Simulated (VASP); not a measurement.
The system is SbC2.

```xyz
6
Lattice="3.4493 0.0000 0.0000 -1.7247 2.9872 0.0000 0.0000 0.0000 7.9149" Properties=species:S:1:pos:R:3 pbc="T T T"
Sb    0.0000    0.0000    3.9575
Sb    0.0000    0.0000    0.0000
C     1.7247    0.9957    2.6543
C     0.0000    1.9915    5.2606
C     0.0000    1.9915    6.6118
C     1.7247    0.9957    1.3032
```

The cell was generated, and may not be a known phase.

| Property | Result |
| --- | --- |
| Program | VASP 6.6.1 |
| Task | relaxation of cell and atoms |
| Functional | PBE |
| Potentials or basis | VASP PAW PBE potentials, release 64 (Sb, C) |
| Cutoff | 600 eV |
| k mesh | 12 × 12 × 6 |
| Occupations | gaussian, width 0.1 eV |
| Spin | no spin polarisation |

At the start: pressure -0.5 GPa; volume 13.59 Å³/atom.

Question: Where does the relaxation end?

Answer: Over 9 steps the energy falls by 6.2 meV/atom and the volume is 13.09 Å³/atom (-3.7 %); space group P6_3/mmc (No. 194, to 0.1 Å) before and after.

The path:
```tsv
step	energy change (eV)	largest force (eV/Å)	pressure (GPa)	volume (Å³)
1	0.0000	0.5678	-0.52	81.55
2	0.0090	0.7658	-4.78	81.04
3	-0.0129	0.0600	-2.48	81.34
4	-0.0346	0.0287	-0.95	79.44
5	-0.0362	0.0440	-0.36	78.85
6	-0.0371	0.0369	0.04	78.63
7	-0.0371	0.0572	0.13	78.57
8	-0.0368	0.0820	-0.31	78.53
9	-0.0373	0.0044	-0.03	78.56
```

Final structure:
```cif
data_structure
_symmetry_space_group_name_H-M 'P 1'
_symmetry_Int_Tables_number 1
_cell_length_a 3.4091
_cell_length_b 3.4091
_cell_length_c 7.8050
_cell_angle_alpha 90.000
_cell_angle_beta 90.000
_cell_angle_gamma 120.000
_cell_volume 78.56
loop_
_atom_site_label
_atom_site_type_symbol
_atom_site_fract_x
_atom_site_fract_y
_atom_site_fract_z
_atom_site_occupancy
Sb1 Sb 0.00000 0.00000 0.50000 1
Sb2 Sb 0.00000 0.00000 0.00000 1
C1 C 0.66667 0.33333 0.33862 1
C2 C 0.33333 0.66667 0.66138 1
C3 C 0.33333 0.66667 0.83862 1
C4 C 0.66667 0.33333 0.16138 1
```

Timing: the PBE cell relaxation behind this (6 atoms in its input) needed 4.3 min on one MPI rank of Intel Xeon 6975P-C (Granite Rapids). Command: `mpirun -np 1 vasp_std > vasp.out`. The host was shared with other jobs, which can slow a run.
